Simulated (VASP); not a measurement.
# KH2Cl3 (Cmmm) in VASP: a series of runs

KH2Cl3 is run at these levels: PBE; tasks: single point, relaxation of cell and atoms.

All numbers are computed with VASP 6.6.1; they aren't measurements. Logs are shortened: lines on timing, memory, paths and dates and some standing lists are left out, and cuts for length are marked.

**1. The cell of the first run**

The structure is orthorhombic, space group Cmmm (No. 65). Conventional cell: a = 6.783 Å, b = 9.421 Å, c = 3.590 Å, α = 90.00°, β = 90.00°, γ = 90.00°. Within 4.3 Å of K (site symmetry mmm) lie 6 H at 3.26 to 3.69 Å and 10 Cl at 3.39 to 3.41 Å and 2 K at 3.59 Å. Within 1.9 Å of H (site symmetry m2m) lie 1 Cl at 1.45 Å. Cl (site symmetry mmm) has 2 H at 1.45 Å within 1.9 Å. Cl (site symmetry 2/m) has 4 H at 2.63 Å and 8 Cl at 3.39 to 3.59 Å and 4 K at 3.41 Å within 3.6 Å.

The cell was generated, and may not be a known phase.

**2. Single point, PBE**

INCAR

```
SYSTEM = KH2Cl3
  PREC = Accurate
  ENCUT = 500
  EDIFF = 1E-6
  ISMEAR = 0
  SIGMA = 0.15
  LREAL = .FALSE.
  LASPH = .TRUE.
  NELM = 120
  ALGO = Normal
  ISIF = 2
  LWAVE = .FALSE.
  LCHARG = .FALSE.
  GGA = PE
  NBANDS = 25
  GGA_COMPAT = .FALSE.
```

KPOINTS

```
regular mesh
0
G
  2 2 4
  0 0 0
```

POSCAR

```
KH2Cl3
1.0
    3.3914162426     -4.7103922131      0.0000000000
    3.3914162426      4.7103922131      0.0000000000
    0.0000000000      0.0000000000      3.5903322826
K H Cl
1 2 3
Direct
    0.5000000000      0.5000000000      0.0000000000
    0.1543828352      0.8456171648      0.0000000000
    0.8456171648      0.1543828352      0.0000000000
    0.0000000000      0.0000000000      0.0000000000
    0.5000000000      0.0000000000      0.5000000000
    0.0000000000      0.5000000000      0.5000000000
```

Potentials or basis: VASP PAW PBE potentials, release 64 (K_sv, H, Cl).

Command:

```sh
cat potpaw_PBE.64/K_sv/POTCAR potpaw_PBE.64/H/POTCAR potpaw_PBE.64/Cl/POTCAR > POTCAR
mpirun -np 1 vasp_std > vasp.out
```

OUTCAR:

```text
SYSTEM = KH2Cl3
   PREC = Accurate
   ENCUT = 500
   EDIFF = 1E-6
   ISMEAR = 0
   LREAL = .FALSE.
   LASPH = .TRUE.
   NELM = 120
   ISIF = 2
   GGA = PE

 ion  position               nearest neighbor table
   1  0.500  0.500  0.000-
   2  0.154  0.846  0.000-   4 1.45
   3  0.846  0.154  0.000-   4 1.45
   4  0.000  0.000  0.000-   2 1.45   3 1.45
   5  0.500  0.000  0.500-
   6  0.000  0.500  0.500-

  LATTYP: Found a base centered orthorhombic cell.
 ALAT       =     6.7828324852
 B/A-ratio  =     1.3889159797
 C/A-ratio  =     0.5293263973

  Lattice vectors:

 A1 = (   3.3914162426,  -4.7103922131,   0.0000000000)
 A2 = (   3.3914162426,   4.7103922131,   0.0000000000)
 A3 = (   0.0000000000,   0.0000000000,   3.5903322826)

Analysis of symmetry for initial positions (statically):
=====================================================================
 Subroutine PRICEL returns:
 Original cell was already a primitive cell.

 Routine SETGRP: Setting up the symmetry group for a
 base centered orthorhombic supercell.

 Subroutine GETGRP returns: Found  8 space group operations
 (whereof  8 operations were pure point group operations)
 out of a pool of  8 trial point group operations.

The static configuration has the point symmetry D_2h.

Analysis of symmetry for dynamics (positions and initial velocities):
=====================================================================
 Subroutine PRICEL returns:
 Original cell was already a primitive cell.

 Routine SETGRP: Setting up the symmetry group for a
 base centered orthorhombic supercell.

 Subroutine GETGRP returns: Found  8 space group operations
 (whereof  8 operations were pure point group operations)
 out of a pool of  8 trial point group operations.

The dynamic configuration has the point symmetry D_2h.

 Subroutine INISYM returns: Found  8 space group operations
 (whereof  8 operations are pure point group operations),
 and found     1 'primitive' translations

----------------------------------------------------------------------------------------

                                     Primitive cell

  volume of cell :     114.7104

  direct lattice vectors                    reciprocal lattice vectors
     3.391416243 -4.710392213  0.000000000     0.147431033 -0.106148273  0.000000000
     3.391416243  4.710392213  0.000000000     0.147431033  0.106148273  0.000000000
     0.000000000  0.000000000  3.590332283     0.000000000  0.000000000  0.278525752

  length of vectors
     5.804265581  5.804265581  3.590332283     0.181668284  0.181668284  0.278525752

  position of ions in fractional coordinates (direct lattice)
     0.500000000  0.500000000  0.000000000
     0.154382835  0.845617165  0.000000000
     0.845617165  0.154382835  0.000000000
     0.000000000  0.000000000  0.000000000
     0.500000000  0.000000000  0.500000000
     0.000000000  0.500000000  0.500000000

  ion indices of the primitive-cell ions
   primitive index   ion index
                 1           1
                 2           2
                 3           3
                 4           4
                 5           5
                 6           6

----------------------------------------------------------------------------------------

 KPOINTS: regular mesh

Automatic generation of k-mesh.
 Grid dimensions read from file:
 generate k-points for:    2    2    4

 Generating k-lattice:

  Cartesian coordinates                     Fractional coordinates (reciprocal lattice)
     0.073715517 -0.053074137  0.000000000     0.500000000  0.000000000  0.000000000
     0.073715517  0.053074137  0.000000000     0.000000000  0.500000000  0.000000000
     0.000000000  0.000000000  0.069631438     0.000000000  0.000000000  0.250000000

  Length of vectors
     0.090834142  0.090834142  0.069631438

  Shift w.r.t. Gamma in fractional coordinates (k-lattice)
     0.000000000  0.000000000  0.000000000

 Subroutine IBZKPT returns following result:
 ===========================================

 Found      9 irreducible k-points:

 Following reciprocal coordinates:
            Coordinates               Weight
  0.000000  0.000000  0.000000      1.000000
  0.500000 -0.000000  0.000000      2.000000
  0.500000  0.500000  0.000000      1.000000
  0.000000  0.000000  0.250000      2.000000
  0.500000 -0.000000  0.250000      4.000000
  0.500000  0.500000  0.250000      2.000000
  0.000000  0.000000  0.500000      1.000000
  0.500000 -0.000000  0.500000      2.000000
  0.500000  0.500000  0.500000      1.000000
   k-points           NKPTS =      9   k-points in BZ     NKDIM =      9   number of bands    NBANDS=     25
   number of dos      NEDOS =    301   number of ions     NIONS =      6
   total plane-waves  NPLWV =  49392
   dimension x,y,z NGX =    42 NGY =   42 NGZ =   28
   dimension x,y,z NGXF=    84 NGYF=   84 NGZF=   56
   ions per type =               1   2   3
   NGX,Y,Z   is equivalent  to a cutoff of  12.03, 12.03, 12.97 a.u.
   NGXF,Y,Z  is equivalent  to a cutoff of  24.06, 24.06, 25.93 a.u.
 SYSTEM =  KH2Cl3
   PREC   = accura    normal or accurate (medium, high low for compatibility)
   ISTART =      0    job   : 0-new  1-cont  2-samecut
   ICHARG =      2    charge: 1-file 2-atom 10-const
   ISPIN  =      1    spin polarized calculation?
   LNONCOLLINEAR =      F non collinear calculations
   LSORBIT =      F    spin-orbit coupling
   LASPH  =      T    aspherical Exc in radial PAW
   ENCUT  =  500.0 eV  36.75 Ry    6.06 a.u.  10.58 10.58  6.55*2*pi/ulx,y,z
   NELM   =    120;   NELMIN=  2; NELMDL= -5     # of ELM steps
   EDIFF  = 0.1E-05   stopping-criterion for ELM
   LREAL  =      F    real-space projection
   EDIFFG = 0.1E-04   stopping-criterion for IOM
   NSW    =      0    number of steps for IOM
   IBRION =     -1    ionic relax: 0-MD 1-quasi-New 2-CG
   NFREE  =      0    steps in history (QN), initial steepest desc. (CG)
   ISIF   =      2    stress and relaxation
   ISYM   =      2    0-nonsym 1-usesym 2-fastsym
   POTIM  = 0.5000    time-step for ionic-motion
   TEBEG  =    0.0;   TEEND  =   0.0 temperature during run
   PSTRESS=    0.0 pullay stress
   NELECT =      32.0000    total number of electrons
   NUPDOWN=      -1.0000    fix difference up-down
   EMIN   =  10.00;   EMAX   =-10.00  energy-range for DOS
   EFERMI =   0.00;   METHOD = LEGACY
   ISMEAR =     0;   SIGMA  =   0.15  broadening in eV -4-tet -1-fermi 0-gaus
   EFERMI_NEDOS =   21; number of points for ismear=-14 and -15
   IALGO  =     38    algorithm
   IMIX   =      4    mixing-type and parameters
     AMIX     =   0.40;   BMIX     =  1.00
     AMIX_MAG =   1.60;   BMIX_MAG =  1.00
  volume/ion in A,a.u.               =      19.12       129.02
  Fermi-wavevector in a.u.,A,eV,Ry     =   1.069688  2.021418 15.568234  1.144233
  Thomas-Fermi vector in A             =   2.205375
   LORBIT       =      0    0 simple, 1 ext, 2 COOP (PROOUT), +10 PAW based schemes
   GGA     = PE    functional components
   LHFCALC =     F    Hartree Fock is set to
   AEXX    =    0.0000 exact exchange contribution
   IVDW    =     0    specifies the selected vdW correction
   LEPSILON=     F    determine dielectric tensor
   LRPA    =     F    only Hartree local field effects (RPA)
 non-spin polarized calculation
 Gauss-broadening in eV      SIGMA  =   0.15
  energy-cutoff  :      500.00
  volume of cell :      114.71
 maximum number of plane-waves:      2937
   NGX = 21   NGY = 21   NGZ = 13

 number of electron      31.9999998 magnetization

 Free energy of the ion-electron system (eV)
  ---------------------------------------------------
  ext. energy  EPLUGINS =         0.00000000
  ---------------------------------------------------
  free energy    TOTEN  =       -15.44360188 eV

  energy without entropy =      -15.41809079  energy(sigma->0) =      -15.43084633

 E-fermi :   0.4537     XC(G=0):  -8.4113

 val. band max:        0.4356607889   @ k =   0.5000   0.5000   0.5000
 cond. band min:       0.5393795867   @ k =   0.0000   0.0000   0.0000
 fundamental gap:      0.1037187978
 Fermi energy:         0.4536575454

 k-point     1 :       0.0000    0.0000    0.0000
  band No.  band energies     occupation
      1     -28.4771      2.00000
      2     -15.9362      2.00000
      3     -12.8493      2.00000
      4     -12.5627      2.00000
      5     -11.9684      2.00000
      6     -11.9305      2.00000
[... 17 lines left out ...]
     24       9.7076      0.00000
     25       9.7458      0.00000

 k-point     2 :       0.5000   -0.0000    0.0000
  band No.  band energies     occupation
      1     -28.4768      2.00000
      2     -15.9162      2.00000
      3     -12.8346      2.00000
      4     -12.8225      2.00000
      5     -11.9410      2.00000
      6     -11.8287      2.00000
[... 17 lines left out ...]
     24       9.9939      0.00000
     25      10.1043      0.00000

 k-point     3 :       0.5000    0.5000    0.0000
  band No.  band energies     occupation
      1     -28.4767      2.00000
      2     -15.8791      2.00000
      3     -13.1568      2.00000
      4     -12.7107      2.00000
      5     -11.8281      2.00000
      6     -11.8156      2.00000
[... 17 lines left out ...]
     24       9.8480      0.00000
     25      10.2175      0.00000

 k-point     4 :       0.0000    0.0000    0.2500
  band No.  band energies     occupation
      1     -28.4583      2.00000
      2     -15.8336      2.00000
      3     -12.8383      2.00000
      4     -12.4516      2.00000
      5     -11.9627      2.00000
      6     -11.9389      2.00000
[... 17 lines left out ...]
     24       9.5690      0.00000
     25       9.9781      0.00000
[... 57 lines left out ...]
 k-point     7 :       0.0000    0.0000    0.5000
  band No.  band energies     occupation
      1     -28.4395      2.00000
      2     -15.7251      2.00000
      3     -12.8628      2.00000
      4     -12.3345      2.00000
      5     -12.0528      2.00000
      6     -11.9090      2.00000
[... 17 lines left out ...]
     24       9.6559      0.00000
     25      10.3461      0.00000

 k-point     8 :       0.5000   -0.0000    0.5000
  band No.  band energies     occupation
      1     -28.4394      2.00000
      2     -15.7279      2.00000
      3     -12.6490      2.00000
      4     -12.5323      2.00000
      5     -12.0952      2.00000
      6     -11.8889      2.00000
[... 17 lines left out ...]
     24       9.4402      0.00000
     25       9.9631      0.00000

 k-point     9 :       0.5000    0.5000    0.5000
  band No.  band energies     occupation
      1     -28.4393      2.00000
      2     -15.7165      2.00000
      3     -12.6871      2.00000
      4     -12.3535      2.00000
      5     -12.2362      2.00000
      6     -11.9147      2.00000
[... 17 lines left out ...]
     24       8.4205      0.00000
     25      10.2515      0.00000

------------------------ aborting loop because EDIFF is reached ----------------------------------------

  FORCE on cell =-STRESS in cart. coord.  units (eV):
  Direction    XX          YY          ZZ          XY          YZ          ZX
  --------------------------------------------------------------------------------------
  -------------------------------------------------------------------------------------
  Total        0.0501075      0.0126165      0.0843710      0.0000000      0.0000000      0.0000000
  in kB        0.6998592      0.1762169      1.1784223      0.0000000      0.0000000      0.0000000
  external PRESSURE =       0.6848328 kB  Pullay stress =       0.0000000 kB

 VOLUME and BASIS-vectors are now :
 -----------------------------------------------------------------------------
  energy-cutoff  :      500.00
  volume of cell :      114.71
      direct lattice vectors                 reciprocal lattice vectors
     3.391416243 -4.710392213  0.000000000     0.147431033 -0.106148273  0.000000000
     3.391416243  4.710392213  0.000000000     0.147431033  0.106148273  0.000000000
     0.000000000  0.000000000  3.590332283     0.000000000  0.000000000  0.278525752

 POSITION                                       TOTAL-FORCE (eV/Angst)
 -----------------------------------------------------------------------------------
      3.39142      0.00000      0.00000        -0.000000     -0.000000      0.000000
      3.39142      3.25598      0.00000         0.000000      0.085930      0.000000
      3.39142     -3.25598      0.00000         0.000000     -0.085930      0.000000
      0.00000      0.00000      0.00000         0.000000      0.000000      0.000000
      1.69571     -2.35520      1.79517        -0.000000      0.000000      0.000000
      1.69571      2.35520      1.79517         0.000000      0.000000      0.000000
 -----------------------------------------------------------------------------------
    total drift:                               -0.000000     -0.000000     -0.000000

  FREE ENERGIE OF THE ION-ELECTRON SYSTEM (eV)
  ---------------------------------------------------
  free  energy   TOTEN  =       -15.4436018766 eV

  energy  without entropy=      -15.4180907932  energy(sigma->0) =      -15.43084633
```

Run time: 25 s. Hardware: 1 thread of Intel Xeon 8481C, shared host; peak memory 0.21 GiB.

What came out:

```
Free energy            : -15.4436 eV
Pressure               : 0.1 GPa
Largest force          : 0.086 eV/Å
Band gap on the k mesh : 0.06 eV
```

Forces in eV/Å, atoms in the order of the input:
```
K    0.000  0.000  0.000
H    0.000  0.086  0.000
H    0.000 -0.086  0.000
Cl   0.000  0.000  0.000
Cl   0.000  0.000  0.000
Cl   0.000  0.000  0.000
```

Stress tensor (GPa, compression positive):
```
0.07 0.00 0.00
0.00 0.02 0.00
0.00 0.00 0.12
```

Caveat: the k points lie up to 0.57 Å⁻¹ apart; the smearing spreads over this small gap; semilocal functionals underestimate gaps, and a narrow one can read as zero.

**3. Single point, PBE**

This run uses another cell than the first one, of 19.98 Å³/atom.

INCAR

```
  PREC = Accurate
  ENCUT = 500
  EDIFF = 1E-6
  ISMEAR = 0
  SIGMA = 0.15
  LREAL = False
  LASPH = True
  NELM = 120
  ALGO = Normal
  ISIF = 2
  LWAVE = False
  LCHARG = False
  GGA = PE
  NBANDS = 25
  GGA_COMPAT = False
```

KPOINTS

```
Automatic mesh
0
Gamma
  3 3 3
```

POSCAR

```
KH2Cl3
1.0
    2.7173370721     -6.7812627169      0.0000000000
    2.7173370721      6.7812627169      0.0000000000
    0.0000000000      0.0000000000      3.2523208473
K H Cl
1 2 3
Direct
    0.0000000000      0.0000000000      0.0000000000
    0.5000000000      0.0000000000      0.5000000000
    0.0000000000      0.5000000000      0.5000000000
    0.5000000000      0.5000000000      0.5000000000
    0.7549200273      0.2450799727      0.0000000000
    0.2450799727      0.7549200273      0.0000000000
```

Potentials or basis: VASP PAW PBE potentials, release 64 (K_sv, H, Cl).

Command:

```sh
cat potpaw_PBE.64/K_sv/POTCAR potpaw_PBE.64/H/POTCAR potpaw_PBE.64/Cl/POTCAR > POTCAR
mpirun -np 1 vasp_std > vasp.out
```

Run time: 51 s. Hardware: 1 thread of Intel Xeon 8481C, shared host; peak memory 0.24 GiB.

Results (log left out):

| Quantity | Value |
| --- | --- |
| Free energy | -13.6474 eV |
| Pressure | 0.1 GPa |
| Largest force | 0.011 eV/Å |
| Band gap on the k mesh | 0.04 eV (least direct gap 0.05 eV) |

Forces in eV/Å, atoms in the order of the input:
```
K    0.000  0.000  0.000
H    0.000  0.000  0.000
H    0.000  0.000  0.000
Cl   0.000  0.000  0.000
Cl   0.000 -0.011  0.000
Cl   0.000  0.011  0.000
```

Stress tensor (GPa, compression positive):
```
-0.48  0.00  0.00
 0.00  0.69  0.00
 0.00  0.00 -0.05
```

Levels at points of the mesh, in eV from the valence-band top:
```csv
k point,band 12,band 13,band 14,band 15,band 16,band 17,band 18,band 19,band 20,band 21
"(0.00, 0.00, 0.00)",-1.82,-1.28,-1.26,-0.28,-0.01,0.04,3.24,3.97,6.05,6.75
```

Caveat: the k points lie up to 0.64 Å⁻¹ apart; the smearing spreads over this small gap; semilocal functionals underestimate gaps, and a narrow one can read as zero.

**4. Relaxation of cell and atoms, PBE**

This run uses another cell than the first one, of 19.58 Å³/atom.

INCAR

```
PREC = Accurate ; ENCUT = 500
EDIFF = 1E-7 ; ISMEAR = 0
SIGMA = 0.15 ; LREAL = F
LASPH = T ; NELM = 120
ALGO = Normal ; ISIF = 3
LWAVE = F ; LCHARG = F
GGA = PE ; IBRION = 2
NSW = 36 ; EDIFFG = -0.08
GGA_COMPAT = F ; NELMIN = 4
```

KPOINTS

```
regular mesh
0
Gamma
  2 2 4
```

POSCAR

```
KH2Cl3
1.0
    3.3821785600     -5.1575631300      0.0000000000
    3.3821785600      5.1575631300      0.0000000000
    0.0000000000      0.0000000000      3.3666097800
K H Cl
1 2 3
Direct
    0.5000000000      0.5000000000      0.0000000000
    0.2156325000      0.7843675000      0.0000000000
    0.7843675000      0.2156325000      0.0000000000
    0.0000000000      0.0000000000      0.0000000000
    0.5000000000      0.0000000000      0.5000000000
    0.0000000000      0.5000000000      0.5000000000
```

Command:

```sh
cat potpaw_PBE.64/K_sv/POTCAR potpaw_PBE.64/H/POTCAR potpaw_PBE.64/Cl/POTCAR > POTCAR
mpirun -np 1 vasp_std > vasp.out
```

Wall time 4.3 min (1 thread of Intel Xeon (Emerald Rapids), shared host); peak memory 0.26 GiB.

The run converged. Its results:

| Quantity | Value |
| --- | --- |
| Free energy | -15.4385 eV |
| Relaxed volume | 19.19 Å³/atom |
| Relaxed cell | a = 5.819 Å, b = 5.819 Å, c = 3.621 Å, α = 90.00°, β = 90.00°, γ = 110.13° |
| Space group after relaxing (to 0.1 Å) | Cmmm (No. 65) |
| Energy gained by relaxing | 297.1 meV/atom |
| Ionic steps | 13 |
| Pressure after relaxing | 0.0 GPa |
| Largest force after relaxing | 0.041 eV/Å |
| Band gap on the k mesh | 0.01 eV |

Forces in eV/Å, atoms in the order of the input:
```
K    0.000  0.000  0.000
H    0.000  0.041  0.000
H    0.000 -0.041  0.000
Cl   0.000  0.000  0.000
Cl   0.000  0.000  0.000
Cl   0.000  0.000  0.000
```

Stress tensor (GPa, compression positive):
```
 0.54  0.00  0.00
 0.00 -0.33  0.00
 0.00  0.00 -0.33
```

Step by step:
```
step  energy change (eV)  largest force (eV/Å)  pressure (GPa)  volume (Å³)
   1              0.0000                1.0984           -3.67       117.45
   2             -0.2870                1.1803           -2.29       109.98
   3             -0.6007                1.4121            3.96        93.66
   4             -0.8237                1.4096            4.77        92.66
   5             -1.1353                0.0809            9.67        89.53
   6             -1.3398                0.6631            7.97        94.31
   7             -1.3754                1.4533            7.28        98.25
   8             -1.6805                0.4607            2.93       105.81
   9             -1.7495                0.3932           -0.74       115.78
  10             -1.7591                0.2204            0.00       113.32
  11             -1.7593                0.1968            0.10       113.00
  12             -1.7671                0.1603            0.05       113.54
  13             -1.7826                0.0412           -0.04       115.12
```

Final structure:
```
K H Cl
1.0
     3.33217   -4.77074    0.00000
     3.33217    4.77074    0.00000
     0.00000    0.00000    3.62074
K H Cl
1 2 3
Direct
  0.50000 0.50000 0.00000
  0.15307 0.84693 0.00000
  0.84693 0.15307 0.00000
  0.00000 0.00000 0.00000
  0.50000 0.00000 0.50000
  0.00000 0.50000 0.50000
```

Levels at points of the mesh, in eV from the valence-band top:
```tsv
k point	band 13	band 14	band 15	band 16	band 17	band 18	band 19	band 20
(0.00, 0.00, 0.00)	-0.85	-0.57	-0.40	-0.06	0.11	4.33	6.77	6.77
(0.50, 0.00, 0.00)	-1.52	-0.88	-0.61	-0.52	1.14	5.56	5.94	7.15
(0.50, 0.50, 0.00)	-1.33	-0.82	-0.44	-0.20	1.51	5.41	6.26	7.62
(0.00, 0.00, 0.50)	-2.06	-1.53	-1.33	-0.01	1.74	5.36	7.37	7.70
(0.50, 0.00, 0.50)	-1.43	-1.35	-1.32	-0.80	1.03	5.88	7.06	7.66
(0.50, 0.50, 0.50)	-1.43	-0.96	-0.82	0.00	0.01	6.12	6.30	6.95
```

Caveat: the k points lie up to 0.58 Å⁻¹ apart in the final cell; the smearing spreads over this small gap; semilocal functionals underestimate gaps, and a narrow one can read as zero; the relaxation stopped at a loose force limit of 0.08 eV/Å, so its end isn't a converged minimum. A k mesh can miss the band edges.

(Part 1 of 2 ends here.)

The gap in the log of VASP goes by the Fermi energy; the results here count the filled bands.